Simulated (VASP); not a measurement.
## Cd12C (a cell with a defect): single point with PBEsol

The system is Cd12C (a cell with a defect).

```
CELL_PARAMETERS angstrom
5.96000 0.00000 0.00000
-4.47000 7.74227 0.00000
0.00000 0.00000 5.62028
ATOMIC_POSITIONS crystal
Cd 0.98516 0.99457 0.00075
Cd 0.16117 0.23211 0.49883
Cd 0.00875 0.33790 0.96656
Cd 0.15514 0.55573 0.45395
Cd 0.00558 0.66266 0.98801
Cd 0.16184 0.88598 0.53564
Cd 0.50615 0.99023 0.99898
Cd 0.68224 0.22790 0.49907
Cd 0.50597 0.33802 0.96053
Cd 0.66277 0.56052 0.51523
Cd 0.51298 0.66724 0.04786
Cd 0.65884 0.88506 0.53439
C 0.33578 0.11346 0.24695
```

| Quantity | Value |
| --- | --- |
| Program | VASP 6.6.1 |
| Task | single point |
| Functional | PBEsol |
| Potentials or basis | VASP PAW PBE potentials, release 64 (Cd, C) |
| Cutoff | 520 eV |
| k mesh | 3 × 2 × 3 |
| Occupations | fermi-dirac, width 0.1 eV |
| Spin | no spin polarisation |

The pressure is 2.3 GPa. The largest force is 0.077 eV/Å and the band gap on the k mesh is zero (bands 74 and 75 overlap by 0.97 eV).

Forces in eV/Å, atoms in the order of the input:
```
Cd  -0.011 -0.031 -0.052
Cd  -0.001 -0.012  0.042
Cd   0.000  0.015 -0.033
Cd  -0.009  0.067  0.037
Cd  -0.010  0.006  0.014
Cd   0.000 -0.018 -0.017
Cd  -0.002  0.022 -0.036
Cd   0.008  0.035  0.037
Cd   0.009  0.025  0.019
Cd   0.006 -0.004 -0.026
Cd   0.008 -0.066 -0.035
Cd  -0.001 -0.017  0.026
C    0.003 -0.021  0.025
```

Stress tensor (GPa, compression positive):
```
 3.12  0.09 -0.08
 0.09  2.09  0.30
-0.08  0.30  1.68
```

Levels at points of the mesh, in eV from the Fermi level:
```
           k point  band 72  band 73  band 74  band 75  band 76  band 77
(0.00, 0.00, 0.00)    -1.04    -0.76    -0.34     0.17     0.47     0.87
(0.00, 0.50, 0.00)    -2.24    -0.83    -0.23     0.37     0.57     0.95
```

Wall time 6.4 min on 1 thread of Intel Xeon 8481C, on a shared host, peak memory 0.43 GiB.

Caveat: the k points lie up to 0.41 Å⁻¹ apart, too coarse for converged energies and pressures of a metal; the PAW data sets were made with another functional, which shifts forces and pressure a little.
